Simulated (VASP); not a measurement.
Crystal: SrTiO3.

```
Sr Ti O
1.0
     3.91270    0.00000    0.00000
     0.00000    3.91270    0.00000
     0.00000    0.00000    3.91270
Sr Ti O
1 1 3
Direct
  0.00000 0.00000 0.00000
  0.50000 0.50000 0.50000
  0.50000 0.00000 0.50000
  0.50000 0.50000 0.00000
  0.00000 0.50000 0.50000
```

| Property | Result |
| --- | --- |
| Program | VASP 6.6.1 |
| Task | relaxation of cell and atoms |
| Functional | PBE |
| Potentials or basis | VASP PAW PBE potentials, release 64 (Sr_sv, Ti_sv, O) |
| Cutoff | 600 eV |
| k mesh | 8 × 8 × 8 |
| Occupations | gaussian, width 0.02 eV |
| Spin | no spin polarisation |
| Hubbard terms | Ti d U = 4.0 eV |

At the start: pressure 7.4 GPa; volume 11.98 Å³/atom.

Question: Where does the relaxation end?

Answer: Over 3 steps the energy falls by 11.3 meV/atom and the volume is 12.49 Å³/atom (+4.2 %); space group Pm-3m (No. 221, to 0.1 Å) before and after.

Step by step:
| step | energy change (eV) | largest force (eV/Å) | pressure (GPa) | volume (Å³) |
| --- | --- | --- | --- | --- |
| 1 | 0.0000 | 0.0000 | 7.44 | 59.90 |
| 2 | -0.0112 | 0.0000 | -5.77 | 64.86 |
| 3 | -0.0567 | 0.0000 | -0.03 | 62.44 |

Final structure:
```
Sr Ti O
1.0
     3.96722    0.00000    0.00000
     0.00000    3.96722    0.00000
     0.00000    0.00000    3.96722
Sr Ti O
1 1 3
Direct
  0.00000 0.00000 0.00000
  0.50000 0.50000 0.50000
  0.50000 0.00000 0.50000
  0.50000 0.50000 0.00000
  0.00000 0.50000 0.50000
```

Run time: the PBE+U cell relaxation behind this (5 atoms in its input) took 3.1 min of wall time on one MPI rank of Intel Xeon 8259CL. The command was `mpirun -np 1 vasp_std > vasp.out`. The host was shared, so the time is rough.
